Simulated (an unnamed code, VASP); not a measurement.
Two plane-wave programs on Si

```
CELL_PARAMETERS angstrom
3.83213 0.00000 0.00000
-1.91606 3.31872 0.00000
0.00000 0.00000 6.21439
ATOMIC_POSITIONS crystal
Si 0.33333 0.66667 0.99927
Si 0.66667 0.33333 0.49927
Si 0.33333 0.66667 0.37573
Si 0.66667 0.33333 0.87573
```

Change from the starting cell: uniaxial_z strain -2.0%.

Alike in both runs: task single point; functional HSE06; k mesh 6 × 6 × 4; no spin polarisation.

|  | VASP | unnamed code |
| --- | --- | --- |
| version | VASP 6.6.1 | unnamed code |
| potentials or method | VASP PAW PBE potentials, release 64 (Si) | plane waves, PAW |
| plane-wave cutoff (eV) | 520 | 420 |
| occupations | gaussian, width 0.01 eV | fixed |
| valence electrons in the cell | 16 | 16 |

The unnamed code gave:

* gap on the k mesh at the Fermi level (eV): 0.86
* pressure (GPa): 1.9
* traceless stress, the component that is largest in VASP (GPa): 2.35
* rms of the force components (eV/Å): 0.013

Problem. Which values does VASP return?

Solution. gap on the k mesh at the Fermi level (eV): 0.87; pressure (GPa): 1.5; traceless stress, the component that is largest in VASP (GPa): 2.35; rms of the force components (eV/Å): 0.013.

Atom by atom the forces differ by 0.001 eV/Å (rms over components). The unnamed code's warnings: stress exchange threshold loose, stress scf threshold loose.

Cost of the runs:

- unnamed code: 26 s of wall time on 1 NVIDIA H100 GPU, with 2 threads of an AMD EPYC 7R13 (Zen 3).

Each run was timed once on a host shared with other jobs, which can slow it. A run may also have computed things that aren't shown. The unnamed code was a development build. These times show the scale of the cost.
